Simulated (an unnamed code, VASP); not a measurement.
One calculation of Re, two programs

```
CELL_PARAMETERS angstrom
0.00000 2.83519 2.83519
2.83519 0.00000 2.83519
2.83519 2.83519 0.00000
ATOMIC_POSITIONS crystal
Re 0.12500 0.12500 0.12500
Re 0.87500 0.87500 0.87500
```

Alike in both runs: functional revPBE; k mesh 10 × 10 × 10; occupations fermi-dirac, width 0.1 eV; no spin polarisation.

The unnamed code relaxed the structure, and its values are those at the end. VASP's run is a single point on that final structure, the one shown.

|  | VASP | unnamed code |
| --- | --- | --- |
| version | VASP 6.6.1 | unnamed code |
| potentials or method | VASP PAW PBE potentials, release 64 (Re) | plane waves (420 eV) with PAW, scalar-relativistic |
| plane-wave cutoff (eV) | 600 | 420 |
| valence electrons in the cell | 14 | 30 |

```tsv
	VASP	unnamed code	unnamed code less VASP
pressure (GPa)	-1.5	0.0	+1.57
```

VASP's potentials were made for PBE, not for revPBE. VASP's potentials hold 14 valence electrons a cell and the unnamed code's 30, so a difference there can come from the potentials and not from the codes.

Neither program's run includes spin-orbit coupling.

Run times:

- unnamed code: 12 s of wall time on 2 threads of an Intel Xeon Platinum 8259CL (Skylake/Cascade Lake).

Each time is that of a single run on a shared host, so it is rough. The unnamed code's time covers its whole relaxation, of 5 steps. The unnamed code was a development build.
